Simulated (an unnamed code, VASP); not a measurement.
**Two plane-wave programs on BeTe**

```xyz
2
Lattice="0.0000 2.8286 2.8286 2.8286 0.0000 2.8286 2.8286 2.8286 0.0000" Properties=species:S:1:pos:R:3 pbc="T T T"
Be    0.0000    0.0000    0.0000
Te    1.4143    1.4143    1.4143
```

Alike in both runs: task single point; functional PBE0; k mesh 6 × 6 × 6; no spin polarisation.

```csv
,VASP,unnamed code
version,VASP 6.6.1,unnamed code
potentials or method,"VASP PAW PBE potentials, release 64 (Be, Te)","plane waves, PAW"
plane-wave cutoff (eV),520,420
occupations,"gaussian, width 0.01 eV",fixed
valence electrons in the cell,8,18
```

```tsv
	VASP	unnamed code	unnamed code less VASP
gap on the k mesh at the Fermi level (eV)	3.34	3.35	+0.006
pressure (GPa)	-1.0	-0.8	+0.18
```

VASP's potentials hold 8 valence electrons a cell and the unnamed code's 18, so a difference there can come from the potentials and not from the codes. The unnamed code's warnings: stress exchange threshold loose, stress scf threshold loose.

Spin-orbit coupling is off throughout.

How long it took:

- unnamed code: 45 s of wall time on 2 threads of an Arm Neoverse V2, started by `dft run input.yaml --threads 2 --pin off --max-ram 2211MiB --backend cpu --events-out ev --progress --plain --runs-dir out`.

Each time is that of a single run on a shared host, so it is rough. A time includes anything else that the run computed. The unnamed code was a development build.
